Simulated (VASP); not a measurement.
Set up this calculation in VASP 6.6.1, as the native input.

```
Task                   : single point
Functional             : PBE
Potentials or basis    : VASP PAW PBE potentials, release 64 (Pd, I)
Cutoff                 : 500 eV
k mesh                 : 7 × 7 × 7
Occupations            : fermi-dirac, width 0.25 eV
Spin                   : no spin polarisation
Dipole correction      : no
Further INCAR settings : ALGO = Normal; EDIFF = 1e-06; NBANDS = 26
```

The structure of Pd3I lies in POSCAR:

```
Pd3I
1.0
   -2.1469490000      2.1469490000      3.8759100000
    2.1469490000     -2.1469490000      3.8759100000
    2.1469490000      2.1469490000     -3.8759100000
Pd I
3 1
Direct
    0.7500000000      0.2500000000      0.5000000000
    0.2500000000      0.7500000000      0.5000000000
    0.5000000000      0.5000000000      0.0000000000
    0.0000000000      0.0000000000      0.0000000000
```

The input as run:

INCAR

```
ALGO = Normal
EDIFF = 1E-6
ENCUT = 500
GGA = PE
GGA_COMPAT = F
ISIF = 2
ISMEAR = -1
LASPH = T
LCHARG = F
LREAL = F
LWAVE = F
NBANDS = 26
NELM = 120
PREC = Accurate
SIGMA = 0.25
```

KPOINTS

```
k-points
0
Gamma
  7 7 7
```

Potentials or basis: VASP PAW PBE potentials, release 64 (Pd, I).

Command:

```sh
$ cat potpaw_PBE.64/Pd/POTCAR potpaw_PBE.64/I/POTCAR > POTCAR
$ mpirun -np 1 vasp_std > vasp.out
```

Results of the run:

```json
{
 "Pressure": "1.0 GPa",
 "Band gap on the k mesh": "zero (an odd number of electrons rules out a gap without spin polarisation)"
}
```

Caveat: so wide a smearing shifts energies and pressures; spin-orbit coupling is left out, which moves the levels of the heavy elements.

Wall time 63 s on 1 thread of Intel Xeon 8481C, with other jobs on the host, peak memory 0.24 GiB.
